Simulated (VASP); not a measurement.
Here is a VASP 6.6.1 calculation.

The input INCAR:

```
SYSTEM = Te2Mo
  PREC = Accurate
  ENCUT = 520
  EDIFF = 1E-7
  ISMEAR = -1
  SIGMA = 0.02
  LREAL = .False.
  LASPH = .True.
  NELM = 80
  ALGO = Normal
  ISIF = 2
  LWAVE = .False.
  LCHARG = .False.
  LDIPOL = .True.
  IDIPOL = 3
  DIPOL = 0.5 0.5 0.285
  GGA = PE
  NBANDS = 20
```

The input KPOINTS:

```
Automatic mesh
0
Gamma
  12 12 1
  0 0 0
```

File POSCAR:

```
Te2Mo
1.0
    3.5257475478      0.0000000000      0.0000000000
   -1.7628737739      3.0533869437      0.0000000000
    0.0000000000      0.0000000000     31.5341825584
Mo Te
1 2
Direct
    0.3333333333      0.6666666667      0.2854045759
    0.6666666667      0.3333333333      0.3425439551
    0.6666666667      0.3333333333      0.2282651968
```

Potentials or basis: VASP PAW PBE potentials, release 64 (Mo_sv, Te).

Launch:

```console
$ cat potpaw_PBE.64/Mo_sv/POTCAR potpaw_PBE.64/Te/POTCAR > POTCAR
$ mpirun -np 1 vasp_std > vasp.out
```

Question: Estimate the band gap on the k mesh.

Answer: 1.13 eV, direct.

Question: What does it give for the largest force?

Answer: 0.246 eV/Å.

Forces in eV/Å, atoms in the order of the input:
```
Mo   0.000  0.000  0.000
Te   0.000  0.000  0.246
Te   0.000  0.000 -0.246
```

Caveat: the cell differs from its parent crystal (strain -1.0%); spin-orbit coupling is left out, which moves the levels of the heavy elements.

Run time: the PBE single point behind this (3 atoms in its input) took 1.9 min on one MPI rank of Intel Xeon 6975P-C (Granite Rapids). The host was shared with other jobs, which can slow a run.
